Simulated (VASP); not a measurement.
HgS, 6 atoms in the cell. The structure is trigonal, space group P3_221 (No. 154). Conventional cell: a = 4.145 Å, b = 4.145 Å, c = 9.496 Å, α = 90.00°, β = 90.00°, γ = 120.00°. Hg (site symmetry 2) has 4 S at 2.37 to 3.09 Å within 3.1 Å. S (site symmetry 2) has 4 Hg at 2.37 to 3.09 Å within 3.1 Å. 

| Item | Value |
| --- | --- |
| Program | VASP 6.6.1 |
| Task | band structure |
| Functional | SCAN |
| Potentials or basis | VASP PAW PBE potentials, release 64 (Hg, S) |
| Cutoff | 520 eV |
| k mesh | 8 × 8 × 3 |
| Occupations | gaussian, width 0.03 eV |
| Spin | no spin polarisation |
| Tolerance level | tight |
| Purpose | bands |
| Route | KPOINTS_OPT |
| Further INCAR settings | ALGO = Normal; EDIFF = 1e-07; NBANDS = 53 |

Potentials or basis: VASP PAW PBE potentials, release 64 (Hg, S).

Launch:

```bash
$ cat potpaw_PBE.64/Hg/POTCAR potpaw_PBE.64/S/POTCAR > POTCAR
$ mpirun -np 2 vasp_std > vasp.out
```

Hardware: 2 MPI ranks on Intel(R) Xeon(R) Platinum 8259CL CPU @ 2.50GHz (Skylake/Cascade Lake) (shared host).

Question: How long does it take, and how much memory?

Answer: Run time: 30 min on 2 MPI ranks on Intel(R) Xeon(R) Platinum 8259CL CPU @ 2.50GHz (Skylake/Cascade Lake) (shared host), peak memory 0.44 GiB a rank. Counts: k points 25.
